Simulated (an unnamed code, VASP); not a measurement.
## BaTe: VASP beside the unnamed code

```
Ba Te
1.0
     4.94162    0.00000    0.00000
    -2.47081    4.27957    0.00000
     0.00000    0.00000   16.80183
Ba Te
4 4
Direct
  0.66667 0.33333 0.87714
  0.33333 0.66667 0.12286
  0.33333 0.66667 0.37714
  0.66667 0.33333 0.62286
  0.00000 0.00000 0.00000
  0.00000 0.00000 0.50000
  0.66667 0.33333 0.25000
  0.33333 0.66667 0.75000
```

Alike in both runs: functional PBE; k mesh 6 × 6 × 2; occupations gaussian, width 0.02 eV; no spin polarisation.

The unnamed code relaxed the structure, and its values are those at the end. VASP's run is a single point on that final structure, the one shown.

|  | VASP | unnamed code |
| --- | --- | --- |
| version | VASP 6.6.1 | unnamed code |
| potentials or method | VASP PAW PBE potentials, release 64 (Ba_sv, Te) | scalar-relativistic, plane waves, PAW |
| plane-wave cutoff (eV) | 520 | 420 |
| valence electrons in the cell | 64 | 104 |

VASP gave:

```
gap on the k mesh at the Fermi level (eV) : 1.64
least direct gap on the mesh (eV)         : 2.01
pressure (GPa)                            : 0.3
```

Q: What did the unnamed code give for the same quantities?

A: gap on the k mesh at the Fermi level (eV): 1.72; least direct gap on the mesh (eV): 2.06; pressure (GPa): 0.0.

With one functional, cell and mesh, what is left measures potentials, basis and numerics. VASP's potentials hold 64 valence electrons a cell and the unnamed code's 104, so a difference there can come from the potentials and not from the codes.

Neither program's run includes spin-orbit coupling.

Run times:

|  | VASP | unnamed code |
| --- | --- | --- |
| wall time | not given | 11 s |
| run on | 1 core | 4 threads |
| processor | Intel Xeon 6975P-C (Granite Rapids) | Arm Neoverse V2 |
| launch command | `mpirun -np 1 vasp_std > vasp.out` | `dft run input.yaml --threads 4 --pin off --max-ram 8192MiB --backend cpu --events-out ev --progress --plain --runs-dir out` |

Each time is that of a single run on a host shared with other jobs, which can slow it. The unnamed code's time covers its whole relaxation, of 2 steps. The unnamed code was a development build.
